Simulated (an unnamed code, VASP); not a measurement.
**ZrMo3: VASP beside the unnamed code**

Contents of INCAR:

```
PREC     = Accurate       # precision mode
ENCUT    = 600            # plane-wave cutoff, eV
EDIFF    = 1E-6           # SCF threshold, eV
ISMEAR   = 0              # smearing method
SIGMA    = 0.1            # smearing width, eV
LREAL    = False          # projectors in reciprocal space
LASPH    = True           # aspherical terms in the spheres
NELM     = 60             # most SCF steps
ALGO     = Fast           # electronic algorithm
ISIF     = 3              # what is computed and relaxed
LWAVE    = False          # write WAVECAR
LCHARG   = False          # write CHGCAR
GGA      = PE             # functional
IBRION   = 2              # ionic algorithm
NSW      = 90             # ionic steps
EDIFFG   = -0.04          # ionic threshold
```

The input KPOINTS:

```
regular mesh
0
Gamma
  4 4 4
```

Contents of POSCAR:

```
ZrMo3
1.0
    4.9420000000      0.0000000000      0.0000000000
    0.0000000000      4.9420000000      0.0000000000
    0.0000000000      0.0000000000      4.9420000000
Zr Mo
2 6
Direct
    0.0000000000      0.0000000000      0.0000000000
    0.5000000000      0.5000000000      0.5000000000
    0.2500000000      0.0000000000      0.5000000000
    0.5000000000      0.7500000000      0.0000000000
    0.7500000000      0.0000000000      0.5000000000
    0.5000000000      0.2500000000      0.0000000000
    0.0000000000      0.5000000000      0.7500000000
    0.0000000000      0.5000000000      0.2500000000
```

Input for the unnamed code:

```yaml
crystal:
  lattice:
    - [4.942, 0.0, 0.0]
    - [0.0, 4.942, 0.0]
    - [0.0, 0.0, 4.942]
  atoms:
    - { symbol: Zr, position: [0.0, 0.0, 0.0] }
    - { symbol: Zr, position: [0.5, 0.5, 0.5] }
    - { symbol: Mo, position: [0.25, 0.0, 0.5] }
    - { symbol: Mo, position: [0.5, 0.75, 0.0] }
    - { symbol: Mo, position: [0.75, 0.0, 0.5] }
    - { symbol: Mo, position: [0.5, 0.25, 0.0] }
    - { symbol: Mo, position: [0.0, 0.5, 0.75] }
    - { symbol: Mo, position: [0.0, 0.5, 0.25] }
basis:
  ecutwfc: 420
kpoints:
  mp_grid: { grid: [4, 4, 4] }
hamiltonian:
  xc: pbe
scf:
  occupations: { method: gaussian, width: 0.1 }
  lower_state_search: "off"
output:
  forces: true
  stress: true
  eigenvalues: true
relax:
  adjacent_minimum: "off"
  f_tol: 0.04
  max_steps: 70
  cell: { stress_tol: 0.4 }
```

Alike in both runs: task relaxation of cell and atoms; functional PBE; k mesh 4 × 4 × 4; occupations gaussian, width 0.1 eV; no spin polarisation.

|  | VASP | unnamed code |
| --- | --- | --- |
| version | VASP 6.6.1 | unnamed code |
| potentials or method | VASP PAW PBE potentials, release 64 (Zr_sv, Mo_sv), cutoff 600 eV | scalar-relativistic, plane waves, PAW |
| valence electrons in the cell | 108 | 108 |

```tsv
	VASP	unnamed code	unnamed code less VASP
gap on the k mesh at the Fermi level, each at its own relaxed structure (eV)	none	none	-
relaxed volume (Å³/atom)	17.51	17.47	-0.036
relaxed length of the cell vector where the two differ most in proportion (Å)	5.193	5.190	-0.0035
```

A gap of «none» marks a metal or a gap that the smearing closes.

Noted on VASP's run: the volume moved by over 15 %.

How long it took:

- unnamed code: 27 s of wall time on 1 thread of an AMD EPYC 7R43 (Zen 3), started by `dft run input.yaml --threads 1 --pin off --max-ram 2560MiB --backend cpu --events-out ev --progress --plain --runs-dir out`.

Each time is that of a single run on a host shared with other jobs, which can slow it. The unnamed code's time covers its whole relaxation, of 4 steps. The unnamed code was a development build.
